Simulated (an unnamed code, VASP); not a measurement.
One calculation of MoSeS, two programs

The input INCAR:

```
SYSTEM = MoSeS
ALGO     = Normal         ! electronic algorithm
DIPOL    = 0.5 0.5 0.628
EDIFF    = 1E-6           ! SCF threshold, eV
ENCUT    = 400            ! plane-wave cutoff, eV
GGA_COMPAT= .False.      
IDIPOL   = 3            
ISIF     = 2              ! what is computed and relaxed
ISMEAR   = 0              ! smearing method
LASPH    = .True.         ! aspherical terms in the spheres
LCHARG   = .False.        ! write CHGCAR
LDIPOL   = .True.       
LREAL    = .False.        ! projectors in reciprocal space
LWAVE    = .False.        ! write WAVECAR
NBANDS   = 20             ! bands
NELM     = 120            ! most SCF steps
NELMDL   = -8           
PREC     = Accurate       ! precision mode
SIGMA    = 0.04           ! smearing width, eV
```

File KPOINTS:

```
k-points
0
Gamma
  12 12 1
  0 0 0
```

The input POSCAR:

```
MoSeS
1.0
    3.2142827737      0.0000000000      0.0000000000
   -1.6071413868      2.7836505370      0.0000000000
    0.0000000000      0.0000000000     24.5600000000
S Mo Se
1 1 1
Direct
    0.3333333333      0.6666666667      0.5640554358
    0.6666666667      0.3333333333      0.6255647120
    0.3333333333      0.6666666667      0.6938603316
```

Input for the unnamed code:

```yaml
crystal:
  lattice:
    - [3.2142827737, 0.0, 0.0]
    - [-1.6071413868, 2.783650537, 0.0]
    - [0.0, 0.0, 24.56]
  atoms:
    - { symbol: S, position: [0.3333333333, 0.6666666667, 0.5640554358] }
    - { symbol: Mo, position: [0.6666666667, 0.3333333333, 0.625564712] }
    - { symbol: Se, position: [0.3333333333, 0.6666666667, 0.6938603316] }
basis:
  ecutwfc: 420
kpoints:
  mp_grid: { grid: [12, 12, 1] }
hamiltonian:
  xc: lda
  pseudopotentials: { kind: paw, paw: { folder: soft_1 } }
scf:
  occupations: { method: gaussian, width: 0.04 }
  n_extra_bands: 7
  max_iter: 160
output:
  forces: true
  eigenvalues: true
efield:
  axis: 3
  dipole_correction: true
```

Alike in both runs: task single point; functional LDA; k mesh 12 × 12 × 1; occupations gaussian, width 0.04 eV; no spin polarisation.

|  | VASP | unnamed code |
| --- | --- | --- |
| version | VASP 6.6.1 | unnamed code |
| potentials or method | VASP PAW LDA potentials, release 64 (S, Mo_sv, Se), cutoff 400 eV | scalar-relativistic, plane waves, PAW |
| valence electrons in the cell | 26 | 36 |

```tsv
	VASP	unnamed code	unnamed code less VASP
gap on the k mesh at the Fermi level (eV)	1.63	1.62	-0.008
least direct gap on the mesh (eV)	1.64	1.64	-0.004
rms of the force components (eV/Å)	0.049	0.027	-0.0221
```

The unnamed code warns that its potentials were made for another functional, while VASP's fit it. LDA's correlation is that of Perdew and Zunger in VASP and of Perdew and Wang (1992) in the unnamed code. Atom by atom the forces differ by 0.034 eV/Å (rms over components). VASP's potentials hold 26 valence electrons a cell and the unnamed code's 36, so a difference there can come from the potentials and not from the codes.

Run times:

- unnamed code: 5.5 s of wall time on 2 threads of an Arm Neoverse V2, started by `dft run input.yaml --threads 2 --pin off --max-ram 5120MiB --backend cpu --events-out ev --progress --plain --runs-dir out`.

Each run was timed once on a shared host, so it is rough. A time includes anything else that the run computed. The unnamed code was a development build. These times show the scale of the cost.
